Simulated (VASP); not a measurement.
Here is a VASP 6.6.1 calculation.

The input INCAR:

```
PREC = Accurate
ENCUT = 520
EDIFF = 1E-7
ISMEAR = 0
SIGMA = 0.1
LREAL = F
LASPH = T
NELM = 100
ALGO = Normal
ISIF = 2
LWAVE = F
LCHARG = F
GGA = PE
NBANDS = 41
```

File KPOINTS:

```
Automatic mesh
0
Gamma
  4 4 4
```

The input POSCAR:

```
Al5GaN6
1.0
    2.0535683033     -6.1607581313      0.0000000000
    2.0535683033      6.1607581313      0.0000000000
    0.0000000000      0.0000000000      4.1058189991
Al Ga N
5 1 6
Direct
    0.3323572395      0.6676427605      0.0000000000
    0.8333683511      0.1666316489      0.5000000000
    0.6676427605      0.3323572395      0.0000000000
    0.1666316489      0.8333683511      0.5000000000
    0.0000000000      0.0000000000      0.0000000000
    0.5000000000      0.5000000000      0.5000000000
    0.6702811232      0.3297188768      0.5000000000
    0.1659184410      0.8340815590      0.0000000000
    0.0000000000      0.0000000000      0.5000000000
    0.5000000000      0.5000000000      0.0000000000
    0.3297188768      0.6702811232      0.5000000000
    0.8340815590      0.1659184410      0.0000000000
```

Potentials or basis: VASP PAW PBE potentials, release 64 (Al, Ga_d, N).

Launch:

```bash
$ cat potpaw_PBE.64/Al/POTCAR potpaw_PBE.64/Ga_d/POTCAR potpaw_PBE.64/N/POTCAR > POTCAR
$ mpirun -np 1 vasp_std > vasp.out
```

Predict the pressure.

0.0 GPa.

Predict the band gap on the k mesh.

2.77 eV (least direct gap 3.03 eV).

Predict the largest force.

0.028 eV/Å.

Forces in eV/Å, atoms in the order of the input:
```
Al   0.000  0.004  0.000
Al   0.000  0.008  0.000
Al   0.000 -0.004  0.000
Al   0.000 -0.008  0.000
Al   0.000  0.000  0.000
Ga   0.000  0.000  0.000
N    0.000 -0.028  0.000
N    0.000  0.001  0.000
N    0.000  0.000  0.000
N    0.000  0.000  0.000
N    0.000  0.028  0.000
N    0.000 -0.001  0.000
```

A k mesh can miss the band edges.

Cost: the PBE single point behind this (12 atoms in its input) took 75 s on one MPI rank of AMD EPYC 9R45 (Zen 5). The host was shared with other jobs.
